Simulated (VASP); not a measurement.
Input of a VASP 6.6.1 run:

Contents of INCAR:

```
SYSTEM = Nb
ALGO = Normal
EDIFF = 1E-6
ENCUT = 500
GGA = PS
GGA_COMPAT = .FALSE.
ISIF = 2
ISMEAR = 0
LASPH = .TRUE.
LCHARG = .FALSE.
LREAL = .FALSE.
LWAVE = .FALSE.
NBANDS = 12
NELM = 120
PREC = Accurate
SIGMA = 0.1
```

File KPOINTS:

```
k-points
0
G
  18 18 18
  0 0 0
```

POSCAR

```
Nb
1.0
   -1.6362104427      1.6362104427      1.6362104427
    1.6362104427     -1.6362104427      1.6362104427
    1.6362104427      1.6362104427     -1.6362104427
Nb
1
Direct
    0.0000000000      0.0000000000      0.0000000000
```

Potentials or basis: VASP PAW PBE potentials, release 64 (Nb_sv).

Command:

```bash
$ cat potpaw_PBE.64/Nb_sv/POTCAR > POTCAR
$ mpirun -np 1 vasp_std > vasp.out
```

Problem. Predict the band gap on the k mesh.

Solution. Zero (an odd number of electrons rules out a gap without spin polarisation).

Problem. What does it give for the pressure?

Solution. -0.4 GPa.

Caveat: the PAW data sets were made with another functional, which shifts forces and pressure a little.

The PBEsol single point behind this took 53 s (wall time) on one MPI rank of Intel Xeon 8259CL. The host was shared with other jobs.
